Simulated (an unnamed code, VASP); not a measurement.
## Mg3ZrN in VASP and in the unnamed code

```
Mg Zr N
1.0
     5.03708    0.00000    0.00000
    -2.51854    4.36224    0.00000
     0.00000    0.00000    6.98896
Mg Zr N
3 1 1
Direct
  0.33333 0.66667 0.28845
  0.66667 0.33333 0.28845
  0.00000 0.00000 0.53543
  0.00000 0.00000 0.07340
  0.00000 0.00000 0.81456
```

Alike in both runs: functional PBE; k mesh 6 × 6 × 4; occupations gaussian, width 0.1 eV; no spin polarisation.

The unnamed code relaxed the structure, and its values are those at the end. VASP's run is a single point on that final structure, the one shown.

|  | VASP | unnamed code |
| --- | --- | --- |
| version | VASP 6.6.1 | unnamed code |
| potentials or method | VASP PAW PBE potentials, release 64 (Mg_sv, Zr_sv, N) | scalar-relativistic, plane waves, PAW |
| plane-wave cutoff (eV) | 840 | 420 |
| valence electrons in the cell | 47 | 47 |

VASP gave:

```
gap on the k mesh at the Fermi level (eV) : none
pressure (GPa)                            : -0.1
rms of the force components (eV/Å)        : 0.057
```

Q: Estimate the unnamed code's values.

A: gap on the k mesh at the Fermi level (eV): none; pressure (GPa): 0.0; rms of the force components (eV/Å): 0.009.

A gap of «none» marks a metal or a gap that the smearing closes. The functional is the same, so the differences come from potentials, cutoffs and numerics.

How long it took:

|  | VASP | unnamed code |
| --- | --- | --- |
| wall time | not given | 35 s |
| run on | 1 core | 1 thread |
| processor | Intel Xeon 6975P-C (Granite Rapids) | Arm Neoverse V1 |
| launch command | `mpirun -np 1 vasp_std > vasp.out` | `dft run input.yaml --threads 1 --pin off --max-ram 2560MiB --backend cpu --events-out ev --progress --plain --runs-dir out` |

Each time is that of a single run on a host shared with other jobs, which can slow it. The unnamed code's time covers its whole relaxation, of 4 steps. The unnamed code was a development build.
